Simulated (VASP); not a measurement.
# PtS2 (g.a) in VASP: single point with PBE+D4

Aim: the single point of PtS2 (g.a) with PBE+D4.

All numbers are computed with VASP 6.6.1; they aren't measurements. Logs are shortened: lines on timing, memory, paths and dates and some standing lists are left out, and cuts for length are marked.

## Step 1: The cell of the first run

The cell holds a slab with vacuum, 3 atoms: a = 3.552 Å, b = 3.552 Å, c = 22.060 Å, α = 90.00°, β = 90.00°, γ = 120.00°.

## Step 2: Single point, PBE+D4

The input, INCAR:

```
SYSTEM = PtS2
ALGO = Normal
DIPOL = 0.5 0.5 0.401
EDIFF = 1E-6
ENCUT = 400
GGA = PE
GGA_COMPAT = .FALSE.
IDIPOL = 3
ISIF = 2
ISMEAR = 0
IVDW = 13
LASPH = .TRUE.
LCHARG = .TRUE.
LDIPOL = .TRUE.
LELF = .TRUE.
LREAL = .FALSE.
LVACPOTAV = .TRUE.
LVHAR = .TRUE.
LWAVE = .FALSE.
NBANDS = 18
NELM = 120
NELMDL = -8
PREC = Accurate
SIGMA = 0.04
```

The input, KPOINTS:

```
k-points
0
G
  12 12 1
  0 0 0
```

The input, POSCAR:

```
PtS2
1.0
    3.5523661720      0.0000000000      0.0000000000
   -1.7761830860      3.0764393485      0.0000000000
    0.0000000000      0.0000000000     22.0600000000
S Pt
2 1
Direct
    0.3333333333      0.6666666667      0.3446906073
    0.6666666667      0.3333333333      0.4566717705
    0.0000000000      0.0000000000      0.4008572910
```

Potentials or basis: VASP PAW PBE potentials, release 64 (S, Pt).

Launch:

```console
$ cat potpaw_PBE.64/S/POTCAR potpaw_PBE.64/Pt/POTCAR > POTCAR
$ mpirun -np 1 vasp_std > vasp.out
```

OUTCAR:

```text
SYSTEM = PtS2
   EDIFF = 1E-6
   ENCUT = 400
   GGA = PE
   ISIF = 2
   ISMEAR = 0
   IVDW = 13
   LASPH = .TRUE.
   LREAL = .FALSE.
   NELM = 120
   NELMDL = -8
   PREC = Accurate

 ion  position               nearest neighbor table
   1  0.333  0.667  0.345-   3 2.40   3 2.40   3 2.40
   2  0.667  0.333  0.457-   3 2.39   3 2.39   3 2.39
   3  0.000  0.000  0.401-   2 2.39   2 2.39   2 2.39   1 2.40   1 2.40   1 2.40

  LATTYP: Found a hexagonal cell.
 ALAT       =     3.5523661720
 C/A-ratio  =     6.2099454087

  Lattice vectors:

 A1 = (   3.5523661720,   0.0000000000,   0.0000000000)
 A2 = (  -1.7761830860,   3.0764393485,   0.0000000000)
 A3 = (   0.0000000000,   0.0000000000,  22.0600000000)

Analysis of symmetry for initial positions (statically):
=====================================================================
 Subroutine PRICEL returns:
 Original cell was already a primitive cell.

 Routine SETGRP: Setting up the symmetry group for a
 hexagonal supercell.

 Subroutine GETGRP returns: Found  6 space group operations
 (whereof  6 operations were pure point group operations)
 out of a pool of 24 trial point group operations.

The static configuration has the point symmetry C_3v.

Analysis of symmetry for dynamics (positions and initial velocities):
=====================================================================
 Subroutine PRICEL returns:
 Original cell was already a primitive cell.

 Routine SETGRP: Setting up the symmetry group for a
 hexagonal supercell.

 Subroutine GETGRP returns: Found  6 space group operations
 (whereof  6 operations were pure point group operations)
 out of a pool of 24 trial point group operations.

The dynamic configuration has the point symmetry C_3v.

 Subroutine INISYM returns: Found  6 space group operations
 (whereof  6 operations are pure point group operations),
 and found     1 'primitive' translations

----------------------------------------------------------------------------------------

                                     Primitive cell

  volume of cell :     241.0858

  direct lattice vectors                    reciprocal lattice vectors
     3.552366172  0.000000000  0.000000000     0.281502512  0.162525551  0.000000000
    -1.776183086  3.076439349  0.000000000     0.000000000  0.325051102  0.000000000
     0.000000000  0.000000000 22.060000000     0.000000000  0.000000000  0.045330916

  length of vectors
     3.552366172  3.552366172 22.060000000     0.325051102  0.325051102  0.045330916
[... 82 lines left out ...]
   NFREE  =      0    steps in history (QN), initial steepest desc. (CG)
   ISIF   =      2    stress and relaxation
   ISYM   =      2    0-nonsym 1-usesym 2-fastsym
   POTIM  = 0.5000    time-step for ionic-motion
   TEBEG  =    0.0;   TEEND  =   0.0 temperature during run
   PSTRESS=    0.0 pullay stress
   NELECT =      22.0000    total number of electrons
   NUPDOWN=      -1.0000    fix difference up-down
   EMIN   =  10.00;   EMAX   =-10.00  energy-range for DOS
   EFERMI =   0.00;   METHOD = LEGACY
   ISMEAR =     0;   SIGMA  =   0.04  broadening in eV -4-tet -1-fermi 0-gaus
   EFERMI_NEDOS =   21; number of points for ismear=-14 and -15
   IALGO  =     38    algorithm
   IMIX   =      4    mixing-type and parameters
     AMIX     =   0.40;   BMIX     =  1.00
     AMIX_MAG =   1.60;   BMIX_MAG =  1.00
  volume/ion in A,a.u.               =      80.36       542.31
  Fermi-wavevector in a.u.,A,eV,Ry     =   0.737041  1.392806  7.391092  0.543230
  Thomas-Fermi vector in A             =   1.830627
   LORBIT       =      0    0 simple, 1 ext, 2 COOP (PROOUT), +10 PAW based schemes
   GGA     = PE    functional components
   LHFCALC =     F    Hartree Fock is set to
   AEXX    =    0.0000 exact exchange contribution
   IVDW    =    13    specifies the selected vdW correction
   LEPSILON=     F    determine dielectric tensor
   LRPA    =     F    only Hartree local field effects (RPA)
 non-spin polarized calculation
 Gauss-broadening in eV      SIGMA  =   0.04
  energy-cutoff  :      400.00
  volume of cell :      241.09
 maximum number of plane-waves:      4404
 NGX is ok and might be reduce to    24
   NGX = 11   NGY = 11   NGZ = 71

 dipolmoment           0.000000      0.000000     -0.000031 electrons x Angstroem

 number of electron      21.9999992 magnetization

 dipolmoment           0.000000      0.000000      0.000001 electrons x Angstroem

 Free energy of the ion-electron system (eV)
  ---------------------------------------------------
  ext. energy  EPLUGINS =         0.00000000
  ---------------------------------------------------
  free energy    TOTEN  =       -15.45553978 eV

  energy without entropy =      -15.45553978  energy(sigma->0) =      -15.45553978

 E-fermi :  -3.3725     XC(G=0):  -2.9961

 val. band max:       -3.5692629793   @ k =   0.1667   0.1667   0.0000
 cond. band min:      -1.7592849101   @ k =   0.2500   0.0000   0.0000
 fundamental gap:      1.8099780692
 Fermi energy:        -3.3724625941

 k-point     1 :       0.0000    0.0000    0.0000
  band No.  band energies     occupation
      1     -17.5828      2.00000
      2     -15.3695      2.00000
      3      -9.1042      2.00000
      4      -9.1042      2.00000
      5      -8.7916      2.00000
      6      -6.4293      2.00000
[... 376 lines left out ...]
      5      -8.7039      2.00000
      6      -7.0153      2.00000
[... 10 lines left out ...]
     17       5.8786      0.00000
     18       5.9586      0.00000

------------------------ aborting loop because EDIFF is reached ----------------------------------------

  DFT-D4 for vdW energy calculation

  Edisp (eV):   -0.92111

  FORCE on cell =-STRESS in cart. coord.  units (eV):
  Direction    XX          YY          ZZ          XY          YZ          ZX
  --------------------------------------------------------------------------------------
  -------------------------------------------------------------------------------------
  Total      -0.46628    -0.46628    -0.12892     0.00000     0.00000     0.00000
  in kB      -3.09876    -3.09876    -0.85679     0.00000     0.00000     0.00000
  external pressure =       -2.35 kB  Pullay stress =        0.00 kB

 VOLUME and BASIS-vectors are now :
 -----------------------------------------------------------------------------
  energy-cutoff  :      400.00
  volume of cell :      241.09
      direct lattice vectors                 reciprocal lattice vectors
     3.552366172  0.000000000  0.000000000     0.281502512  0.162525551  0.000000000
    -1.776183086  3.076439349  0.000000000     0.000000000  0.325051102  0.000000000
     0.000000000  0.000000000 22.060000000     0.000000000  0.000000000  0.045330916

 POSITION                                       TOTAL-FORCE (eV/Angst)
 -----------------------------------------------------------------------------------
     -0.00000      2.05096      7.60387        -0.000000      0.000000      0.097248
      1.77618      1.02548     10.07418         0.000000     -0.000000     -0.026995
      0.00000      0.00000      8.84291         0.000000     -0.000000     -0.070254
 -----------------------------------------------------------------------------------
    total drift:                               -0.000000      0.000000     -0.000200

  FREE ENERGIE OF THE ION-ELECTRON SYSTEM (eV)
  ---------------------------------------------------
  free  energy   TOTEN  =       -16.3766540935 eV

  energy  without entropy=      -16.3766540935  energy(sigma->0) =      -16.37665409

 vacuum level on the upper side and lower side of the slab         2.775         2.775
```

stdout:

```text
POSCAR found type information on POSCAR S Pt
 POSCAR found :  2 types and       3 ions
 scaLAPACK will be used
 LDA part: xc-table for (Slater+PW92), standard interpolation
 POSCAR, INCAR and KPOINTS ok, starting setup
 FFT: planning ... GRIDC
 FFT: planning ... GRID_SOFT
 FFT: planning ... GRID
 WAVECAR not read
 entering main loop
 -----------------------------------------------------------------------------
|                                                                             |
|           W    W    AA    RRRRR   N    N  II  N    N   GGGG   !!!           |
|           W    W   A  A   R    R  NN   N  II  NN   N  G    G  !!!           |
|           W    W  A    A  R    R  N N  N  II  N N  N  G       !!!           |
|           W WW W  AAAAAA  RRRRR   N  N N  II  N  N N  G  GGG   !            |
|           WW  WW  A    A  R   R   N   NN  II  N   NN  G    G                |
|           W    W  A    A  R    R  N    N  II  N    N   GGGG   !!!           |
|                                                                             |
|     Did not find any points to average over, which means that no vacuum     |
|     field-free region was found. Please increase the size of  your cell     |
|     in the dimension of the dipole correction to obtain accurate            |
|     workfunction values.                                                    |
|                                                                             |
 -----------------------------------------------------------------------------
```

It took 2.3 min on 1 thread of Intel Xeon 8259CL, shared host; peak memory 0.28 GiB.

What came out:

| Property | Result |
| --- | --- |
| Free energy | -16.3767 eV |
| Largest force | 0.097 eV/Å |
| Band gap on the k mesh | 1.81 eV, indirect (least direct gap 1.96 eV) |
| Dispersion energy per atom | -0.307 eV |

Forces on the atoms (eV/Å):
```
S    0.000  0.000  0.097
S    0.000  0.000 -0.027
Pt   0.000  0.000 -0.070
```

Caveat: spin-orbit coupling is left out, which moves the levels of the heavy elements.
